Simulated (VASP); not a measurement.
**ScAlN2: single point with r2SCAN**

The system is ScAlN2.

```
Sc N Al
1.0
     3.04461    0.00000    0.00000
     0.00000    3.04461    0.00000
     0.00000    0.00000    4.31898
Sc N Al
1 2 1
Direct
  0.00000 0.00000 0.00000
  0.00000 0.00000 0.50000
  0.50000 0.50000 0.00000
  0.50000 0.50000 0.50000
```

```
Program                : VASP 6.6.1
Task                   : single point
Functional             : r2SCAN
Potentials or basis    : VASP PAW PBE potentials, release 64 (Sc_sv, N, Al)
Cutoff                 : 660 eV
k mesh                 : 4 × 4 × 4
Occupations            : gaussian, width 0.01 eV
Spin                   : no spin polarisation
Dipole correction      : no
Further INCAR settings : ALGO = Normal; EDIFF = 1e-06; NBANDS = 20
```

* Pressure: 1.4 GPa
* Band gap on the k mesh: 1.10 eV

Stress tensor (GPa, compression positive):
```
1.78 0.00 0.00
0.00 1.78 0.00
0.00 0.00 0.57
```

Levels at points of the mesh, in eV from the valence-band top:
```
           k point  band 9  band 10  band 11  band 12  band 13  band 14  band 15  band 16
(0.00, 0.00, 0.00)   -2.20    -0.05     0.00     0.00     1.10     3.06     4.37     4.37
(0.50, 0.00, 0.00)   -4.54    -3.00    -1.72    -1.34     4.96     5.23     5.77     6.96
(0.50, 0.50, 0.00)   -3.11    -1.28    -1.28    -0.82     1.66     1.66     2.85     6.17
(0.00, 0.00, 0.50)   -2.28    -2.28    -0.50    -0.50     1.37     5.06     5.78     5.78
(0.50, 0.00, 0.50)   -3.06    -2.96    -1.70    -1.54     5.47     5.74     5.99     6.02
(0.50, 0.50, 0.50)   -4.20    -2.95    -2.28    -2.28     4.43     4.43     6.38     6.77
```

Wall time 81 s on 1 thread of AMD EPYC 7R43 64-Core Processor (Zen 3), on a shared host, peak memory 0.15 GiB.

Caveat: the k points lie up to 0.52 Å⁻¹ apart; the PAW data sets were made with another functional, which shifts forces and pressure a little. A k mesh can miss the band edges.
